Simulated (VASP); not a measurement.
SrO:

```xyz
2
Lattice="3.1336 0.0000 0.0000 0.0000 3.1336 0.0000 0.0000 0.0000 3.1336" Properties=species:S:1:pos:R:3 pbc="T T T"
Sr    0.0000    0.0000    0.0000
O     1.5668    1.5668    1.5668
```

```yaml
Program: VASP 6.6.1
Task: relaxation of cell and atoms
Functional: r2SCAN
Potentials_or_basis: VASP PAW PBE potentials, release 64 (Sr_sv, O)
Cutoff: 600 eV
k_mesh: 8 × 8 × 8
Occupations: fermi-dirac, width 0.02 eV
Spin: no spin polarisation
```

At the start: pressure -2.2 GPa; volume 15.38 Å³/atom.

Where does the relaxation end?

Over 3 steps the energy falls by 2.5 meV/atom and the volume is 15.03 Å³/atom (-2.3 %); space group Pm-3m (No. 221, to 0.1 Å) before and after.

The path:
```tsv
step	energy change (eV)	largest force (eV/Å)	pressure (GPa)	volume (Å³)
1	0.0000	0.0000	-2.22	30.77
2	-0.0044	0.0000	0.80	29.83
3	-0.0050	0.0000	-0.01	30.06
```

Final structure:
```
CELL_PARAMETERS angstrom
3.10942 0.00000 0.00000
0.00000 3.10942 0.00000
0.00000 0.00000 3.10942
ATOMIC_POSITIONS crystal
Sr 0.00000 0.00000 0.00000
O 0.50000 0.50000 0.50000
```

Caveat: the structure was generated, so it needn't be the stable form of SrO; the PAW data sets were made with another functional, which shifts forces and pressure a little.

The r2SCAN cell relaxation behind this (2 atoms in its input) needed 2.5 min of wall time on one MPI rank of Intel Xeon Platinum 8259CL (Skylake/Cascade Lake). Launch command: `mpirun -np 1 vasp_std > vasp.out`. The host was shared, so the time is rough.
